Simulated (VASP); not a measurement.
# CsPbBr3 (Pm-3m) in VASP: further runs, part 2 of 2

VASP 6.6.1. The steps go on from the part before.

## Step 5: Single point, PBE (41.96 Å³/atom)

This run uses another cell than the first one, of 41.96 Å³/atom.

INCAR reads:

```
SYSTEM = CsPbBr3
PREC = Accurate
ENCUT = 520
EDIFF = 1E-6
ISMEAR = 0
SIGMA = 0.02
LREAL = .FALSE.
LASPH = .TRUE.
NELM = 60
ALGO = Normal
ISIF = 2
LWAVE = .FALSE.
LCHARG = .FALSE.
GGA = PE
NBANDS = 30
```

KPOINTS reads:

```
regular mesh
0
G
  6 6 6
  0 0 0
```

POSCAR reads:

```
CsPbBr3
1.0
    5.9420818808      0.0000000000      0.0000000000
    0.0000000000      5.9420818808      0.0000000000
    0.0000000000      0.0000000000      5.9420818808
Cs Pb Br
1 1 3
Direct
    0.0000000000      0.0000000000      0.0000000000
    0.5000000000      0.5000000000      0.5000000000
    0.0000000000      0.5000000000      0.5000000000
    0.5000000000      0.0000000000      0.5000000000
    0.5000000000      0.5000000000      0.0000000000
```

Potentials or basis: VASP PAW PBE potentials, release 64 (Cs_sv, Pb_d, Br).

Started as:

```sh
$ cat potpaw_PBE.64/Cs_sv/POTCAR potpaw_PBE.64/Pb_d/POTCAR potpaw_PBE.64/Br/POTCAR > POTCAR
$ mpirun -np 1 vasp_std > vasp.out
```

OUTCAR:

```text
SYSTEM = CsPbBr3
   PREC = Accurate
   ENCUT = 520
   EDIFF = 1E-6
   ISMEAR = 0
   LREAL = .FALSE.
   LASPH = .TRUE.
   NELM = 60
   ISIF = 2
   GGA = PE

 ion  position               nearest neighbor table
   1  0.000  0.000  0.000-
   2  0.500  0.500  0.500-   3 2.97   4 2.97   5 2.97   5 2.97   4 2.97   3 2.97
   3  0.000  0.500  0.500-   2 2.97   2 2.97
   4  0.500  0.000  0.500-   2 2.97   2 2.97
   5  0.500  0.500  0.000-   2 2.97   2 2.97

  LATTYP: Found a simple cubic cell.
 ALAT       =     5.9420818808

  Lattice vectors:

 A1 = (   5.9420818808,   0.0000000000,   0.0000000000)
 A2 = (   0.0000000000,   5.9420818808,   0.0000000000)
 A3 = (   0.0000000000,   0.0000000000,   5.9420818808)

Analysis of symmetry for initial positions (statically):
=====================================================================
 Subroutine PRICEL returns:
 Original cell was already a primitive cell.

 Routine SETGRP: Setting up the symmetry group for a
 simple cubic supercell.

 Subroutine GETGRP returns: Found 48 space group operations
 (whereof 48 operations were pure point group operations)
 out of a pool of 48 trial point group operations.

The static configuration has the point symmetry O_h .

Analysis of symmetry for dynamics (positions and initial velocities):
=====================================================================
 Subroutine PRICEL returns:
 Original cell was already a primitive cell.

 Routine SETGRP: Setting up the symmetry group for a
 simple cubic supercell.

 Subroutine GETGRP returns: Found 48 space group operations
 (whereof 48 operations were pure point group operations)
 out of a pool of 48 trial point group operations.

The dynamic configuration has the point symmetry O_h .

 Subroutine INISYM returns: Found 48 space group operations
[... 115 lines left out ...]
   IALGO  =     38    algorithm
   IMIX   =      4    mixing-type and parameters
     AMIX     =   0.40;   BMIX     =  1.00
     AMIX_MAG =   1.60;   BMIX_MAG =  1.00
  volume/ion in A,a.u.               =      41.96       283.17
  Fermi-wavevector in a.u.,A,eV,Ry     =   0.972644  1.838030 12.871597  0.946036
  Thomas-Fermi vector in A             =   2.102959
   LORBIT       =      0    0 simple, 1 ext, 2 COOP (PROOUT), +10 PAW based schemes
   GGA     = PE    functional components
   LHFCALC =     F    Hartree Fock is set to
   AEXX    =    0.0000 exact exchange contribution
   IVDW    =     0    specifies the selected vdW correction
   LEPSILON=     F    determine dielectric tensor
   LRPA    =     F    only Hartree local field effects (RPA)
 non-spin polarized calculation
 Gauss-broadening in eV      SIGMA  =   0.02
  energy-cutoff  :      520.00
  volume of cell :      209.81
 maximum number of plane-waves:      5695
 NGX is ok and might be reduce to    48

 number of electron      43.9999990 magnetization

 Free energy of the ion-electron system (eV)
  ---------------------------------------------------
  ext. energy  EPLUGINS =         0.00000000
  ---------------------------------------------------
  free energy    TOTEN  =       -15.88449850 eV

  energy without entropy =      -15.88449850  energy(sigma->0) =      -15.88449850

 E-fermi :   1.0411     XC(G=0):  -7.4880

 val. band max:        0.9011609577   @ k =   0.5000   0.5000   0.5000
 cond. band min:       2.5795191194   @ k =   0.5000   0.5000   0.5000
 fundamental gap:      1.6783581617
 Fermi energy:         1.0410893179

 k-point     1 :       0.0000    0.0000    0.0000
  band No.  band energies     occupation
      1     -20.4344      2.00000
      2     -15.8356      2.00000
      3     -15.8356      2.00000
      4     -15.7051      2.00000
      5     -15.7051      2.00000
      6     -15.7051      2.00000
[... 649 lines left out ...]
     29       6.2412      0.00000
     30       7.4056      0.00000

------------------------ aborting loop because EDIFF is reached ----------------------------------------

  FORCE on cell =-STRESS in cart. coord.  units (eV):
  Direction    XX          YY          ZZ          XY          YZ          ZX
  --------------------------------------------------------------------------------------
  -------------------------------------------------------------------------------------
  Total        0.7817214      0.7817214      0.7817214      0.0000000      0.0000000     -0.0000000
  in kB        5.9696200      5.9696200      5.9696200      0.0000000      0.0000000     -0.0000000
  external PRESSURE =       5.9696200 kB  Pullay stress =       0.0000000 kB

 VOLUME and BASIS-vectors are now :
 -----------------------------------------------------------------------------
  energy-cutoff  :      520.00
  volume of cell :      209.81
      direct lattice vectors                 reciprocal lattice vectors
     5.942081881  0.000000000  0.000000000     0.168291185  0.000000000  0.000000000
     0.000000000  5.942081881  0.000000000     0.000000000  0.168291185  0.000000000
     0.000000000  0.000000000  5.942081881     0.000000000  0.000000000  0.168291185

 POSITION                                       TOTAL-FORCE (eV/Angst)
 -----------------------------------------------------------------------------------
      0.00000      0.00000      0.00000         0.000000      0.000000      0.000000
      2.97104      2.97104      2.97104         0.000000      0.000000      0.000000
      0.00000      2.97104      2.97104         0.000000      0.000000      0.000000
      2.97104      0.00000      2.97104         0.000000      0.000000      0.000000
      2.97104      2.97104      0.00000         0.000000      0.000000      0.000000
 -----------------------------------------------------------------------------------
    total drift:                                0.000000     -0.000000     -0.000000

  FREE ENERGIE OF THE ION-ELECTRON SYSTEM (eV)
  ---------------------------------------------------
  free  energy   TOTEN  =       -15.8844985004 eV

  energy  without entropy=      -15.8844985004  energy(sigma->0) =      -15.88449850
```

OSZICAR:

```text
N       E                     dE             d eps       ncg     rms          rms(c)
DAV:   1     0.389143417979E+03    0.38914E+03   -0.18568E+04  1200   0.129E+03
DAV:   2     0.306913750827E+02   -0.35845E+03   -0.34356E+03  1396   0.293E+02
DAV:   3    -0.147688133825E+02   -0.45460E+02   -0.45018E+02  1528   0.115E+02
DAV:   4    -0.164488030920E+02   -0.16800E+01   -0.16751E+01  1468   0.284E+01
DAV:   5    -0.165020406067E+02   -0.53238E-01   -0.53211E-01  1526   0.447E+00    0.408E+00
DAV:   6    -0.159237848276E+02    0.57826E+00   -0.90929E-01  1798   0.917E+00    0.235E+00
DAV:   7    -0.158743480735E+02    0.49437E-01   -0.48404E-01  1820   0.368E+00    0.102E+00
DAV:   8    -0.158846591545E+02   -0.10311E-01   -0.59970E-02  1478   0.193E+00    0.185E-01
DAV:   9    -0.158840845746E+02    0.57458E-03   -0.85678E-03  1812   0.722E-01    0.105E-01
DAV:  10    -0.158844127441E+02   -0.32817E-03   -0.98955E-04  1404   0.159E-01    0.466E-02
DAV:  11    -0.158844974470E+02   -0.84703E-04   -0.20230E-04  1466   0.109E-01    0.859E-03
DAV:  12    -0.158844990239E+02   -0.15769E-05   -0.31935E-05  1806   0.463E-02    0.102E-02
DAV:  13    -0.158844985004E+02    0.52351E-06   -0.37292E-06  1380   0.118E-02
   1 F= -.15884499E+02 E0= -.15884499E+02  d E =-.287969E-25
```

stdout:

```text
POSCAR found type information on POSCAR CsPbBr
 POSCAR found :  3 types and       5 ions
 scaLAPACK will be used
 LDA part: xc-table for (Slater+PW92), standard interpolation
 POSCAR, INCAR and KPOINTS ok, starting setup
 FFT: planning ... GRIDC
 FFT: planning ... GRID_SOFT
 FFT: planning ... GRID
 WAVECAR not read
 entering main loop
```

Run time: 77 s. Hardware: 1 thread of Intel Xeon 8481C, shared host; peak memory 0.4 GiB.

What came out:

```yaml
Free_energy: -15.8845 eV
Pressure: 0.6 GPa
Band_gap_on_the_k_mesh: 1.68 eV
```

Levels at points of the mesh, in eV from the valence-band top:
```csv
k point,band 20,band 21,band 22,band 23,band 24,band 25
"(0.00, 0.00, 0.00)",-1.83,-1.83,-1.83,3.16,4.32,4.32
"(0.50, 0.00, 0.00)",-1.92,-1.92,-1.32,2.65,4.57,5.19
"(0.50, 0.50, 0.00)",-2.08,-1.49,-0.65,2.19,2.19,4.91
"(0.50, 0.50, 0.50)",-1.47,-1.47,0.00,1.68,1.68,1.68
```

Caveat: spin-orbit coupling is left out, which moves the levels of the heavy elements. A hybrid or GW would open this gap; PBE tends to underestimate it.

## Step 6: Single point, PBE

This run uses another cell than the first one, of 41.96 Å³/atom.

INCAR reads:

```
SYSTEM = CsPbBr3
  PREC = Accurate
  ENCUT = 520
  EDIFF = 1E-6
  ISMEAR = -4
  SIGMA = 0.02
  LREAL = .False.
  LASPH = .True.
  NELM = 60
  ALGO = Normal
  ISIF = 2
  LWAVE = .False.
  LCHARG = .False.
  GGA = PE
  NBANDS = 30
```

KPOINTS reads:

```
regular mesh
0
Gamma
  6 6 6
  0 0 0
```

POSCAR is that of step 5.

Potentials or basis: VASP PAW PBE potentials, release 64 (Cs_sv, Pb_d, Br).

Started as:

```sh
$ cat potpaw_PBE.64/Cs_sv/POTCAR potpaw_PBE.64/Pb_d/POTCAR potpaw_PBE.64/Br/POTCAR > POTCAR
$ mpirun -np 1 vasp_std > vasp.out
```

Wall time 75 s (1 thread of Intel Xeon 8481C, shared host); peak memory 0.4 GiB.

Results (log left out):

```
Free energy            : -15.8845 eV
Pressure               : 0.6 GPa
Band gap on the k mesh : 1.68 eV
```

Levels at points of the mesh, in eV from the valence-band top:
| k point | band 20 | band 21 | band 22 | band 23 | band 24 | band 25 |
| --- | --- | --- | --- | --- | --- | --- |
| (0.00, 0.00, 0.00) | -1.83 | -1.83 | -1.83 | 3.16 | 4.32 | 4.32 |
| (0.50, 0.00, 0.00) | -1.92 | -1.92 | -1.32 | 2.65 | 4.57 | 5.19 |
| (0.50, 0.50, 0.00) | -2.08 | -1.49 | -0.65 | 2.19 | 2.19 | 4.91 |
| (0.50, 0.50, 0.50) | -1.47 | -1.47 | 0.00 | 1.68 | 1.68 | 1.68 |

Caveat: spin-orbit coupling is left out, which moves the levels of the heavy elements.

## Step 7: Overview

| cell | smearing | gap on the mesh (eV) | pressure (GPa) |
| --- | --- | --- | --- |
| a = 5.752 Å, 5 atoms | gaussian 0.02 eV | 1.26 | 3.2 |
| a = 5.817 Å, 5 atoms | gaussian 0.02 eV | 1.42 | 2.2 |
| a = 5.880 Å, 5 atoms | gaussian 0.02 eV | 1.56 | 1.3 |
| a = 5.942 Å, 5 atoms | gaussian 0.02 eV | 1.68 | 0.6 |
| a = 5.942 Å, 5 atoms | tetrahedron | 1.68 | 0.6 |

Alike in all rows: task single point; level PBE; potentials or basis VASP PAW PBE potentials, release 64 (Cs_sv, Pb_d, Br); no spin polarisation; k mesh 6 × 6 × 6; cutoff (eV) 520.

Caveats: spin-orbit coupling is left out, which moves the levels of the heavy elements; the cell stands under pressure (at least some runs).

Total energies depend on the potentials used, so only differences within one code and one set of settings carry meaning.
